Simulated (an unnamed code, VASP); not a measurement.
One calculation of Si4C3, two programs

Contents of INCAR:

```
ALGO = Normal
EDIFF = 1E-7
EDIFFG = -0.08
ENCUT = 600
GGA = PE
IBRION = 2
ISIF = 3
ISMEAR = 0
LASPH = T
LCHARG = F
LREAL = F
LWAVE = F
NELM = 80
NSW = 36
PREC = Accurate
SIGMA = 0.2
```

KPOINTS

```
k-points
0
Gamma
  6 6 1
```

POSCAR

```
Si4C3
1.0
    3.2564975600      0.0000000000      0.0000000000
   -1.6282487800      2.8202096200      0.0000000000
    0.0000000000      0.0000000000     18.5213298900
Si C
8 6
Direct
    0.6666666700      0.3333333300      0.2637000000
    0.3333333300      0.6666666700      0.1319000000
    0.0000000000      0.0000000000      0.0000000000
    0.3333333300      0.6666666700      0.7912000000
    0.6666666700      0.3333333300      0.6593000000
    0.0000000000      0.0000000000      0.3956000000
    0.3333333300      0.6666666700      0.5275000000
    0.3333333300      0.6666666700      0.9203000000
    0.3333333300      0.6666666700      0.2390000000
    0.0000000000      0.0000000000      0.1071000000
    0.6666666700      0.3333333300      0.7665000000
    0.3333333300      0.6666666700      0.6346000000
    0.6666666700      0.3333333300      0.3709000000
    0.0000000000      0.0000000000      0.5027000000
```

Input for the unnamed code:

```yaml
crystal:
  lattice:
    - [3.25649756, 0.0, 0.0]
    - [-1.62824878, 2.82020962, 0.0]
    - [0.0, 0.0, 18.52132989]
  atoms:
    - { symbol: Si, position: [0.66666667, 0.33333333, 0.2637] }
    - { symbol: Si, position: [0.33333333, 0.66666667, 0.1319] }
    - { symbol: Si, position: [0.0, 0.0, 0.0] }
    - { symbol: Si, position: [0.33333333, 0.66666667, 0.7912] }
    - { symbol: Si, position: [0.66666667, 0.33333333, 0.6593] }
    - { symbol: Si, position: [0.0, 0.0, 0.3956] }
    - { symbol: Si, position: [0.33333333, 0.66666667, 0.5275] }
    - { symbol: Si, position: [0.33333333, 0.66666667, 0.9203] }
    - { symbol: C, position: [0.33333333, 0.66666667, 0.239] }
    - { symbol: C, position: [0.0, 0.0, 0.1071] }
    - { symbol: C, position: [0.66666667, 0.33333333, 0.7665] }
    - { symbol: C, position: [0.33333333, 0.66666667, 0.6346] }
    - { symbol: C, position: [0.66666667, 0.33333333, 0.3709] }
    - { symbol: C, position: [0.0, 0.0, 0.5027] }
basis:
  ecutwfc: 420
kpoints:
  mp_grid: { grid: [6, 6, 1] }
hamiltonian:
  xc: pbe
scf:
  occupations: { method: gaussian, width: 0.2 }
  lower_state_search: "off"
output:
  forces: true
  stress: true
  eigenvalues: true
relax:
  adjacent_minimum: "off"
  f_tol: 0.08
  max_steps: 16
  cell: { stress_tol: 0.8 }
```

Alike in both runs: task relaxation of cell and atoms; functional PBE; k mesh 6 × 6 × 1; occupations gaussian, width 0.2 eV; no spin polarisation.

|  | VASP | unnamed code |
| --- | --- | --- |
| version | VASP 6.6.1 | unnamed code |
| potentials or method | VASP PAW PBE potentials, release 64 (Si, C) | scalar-relativistic, plane waves, PAW |
| plane-wave cutoff (eV) | 600 | 420 |
| valence electrons in the cell | 56 | 56 |

|  | VASP | unnamed code | unnamed code less VASP |
| --- | --- | --- | --- |
| gap on the k mesh at the Fermi level, each at its own relaxed structure (eV) | none | none | - |
| relaxed volume (Å³/atom) | 11.40 | 11.47 | +0.073 |
| relaxed length of the cell vector where the two differ most in proportion (Å) | 18.953 | 18.781 | -0.1719 |

A gap of «none» marks a metal or a gap that the smearing closes.

The k mesh is coarse, so the values compare programs but aren't converged.

Run times:

|  | unnamed code | VASP |
| --- | --- | --- |
| wall time | 56 s | not given |
| run on | 1 thread | 1 core |
| processor | Intel Xeon Platinum 8259CL (Skylake/Cascade Lake) | Intel Xeon Platinum 8259CL (Skylake/Cascade Lake) |
| launch command | `dft run input.yaml --threads 1 --pin off --max-ram 2560MiB --backend cpu --events-out ev --progress --plain --runs-dir out` | `mpirun -np 1 vasp_std > vasp.out` |

Each run was timed once on a shared host, so it is rough. The unnamed code's time covers its whole relaxation, of 8 steps. The unnamed code was a development build. These times show the scale of the cost.
